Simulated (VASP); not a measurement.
Input of a VASP 6.6.1 run:

INCAR

```
  ALGO = Normal
  EDIFF = 1E-8
  ENCUT = 520
  ISIF = 2
  ISMEAR = -1
  LASPH = True
  LCHARG = False
  LEFG = True
  LREAL = False
  LWAVE = False
  NBANDS = 14
  NELM = 60
  PREC = Accurate
  SIGMA = 0.05
```

File KPOINTS:

```
k-points
0
Gamma
  14 14 14
```

File POSCAR:

```
ScAl
1.0
    1.5828569181     -0.9138628677      4.5104015995
    0.0000000000      1.8277257355      4.5104015995
   -1.5828569181     -0.9138628677      4.5104015995
Al Sc
1 1
Direct
    0.0000000000      0.0000000000      0.0000000000
    0.5000000000      0.5000000000      0.5000000000
```

Potentials or basis: VASP PAW LDA potentials, release 64 (Al, Sc_sv).

Command:

```console
$ cat potpaw_LDA.64/Al/POTCAR potpaw_LDA.64/Sc_sv/POTCAR > POTCAR
$ mpirun -np 1 vasp_std > vasp.out
```

Question: What does it give for the pressure?

Answer: 0.2 GPa.

Question: Predict the band gap on the k mesh.

Answer: Zero (bands 7 and 8 overlap by 1.59 eV).

Electric field gradients, principal values (V/Å²):
```csv
atom,least,middle,greatest (by size)
1 Al,21.396,21.396,-42.791
2 Sc,-11.484,-11.484,22.969
```

Caveat: without QUAD_EFG the Cq values of the log hold for a quadrupole moment of 1 mb, not for the nuclei.

Timing: the VASP run behind this (2 atoms in its input) took 4.6 min of wall time on one MPI rank of AMD EPYC 7R13 (Zen 3). The host was shared, so the time is rough.
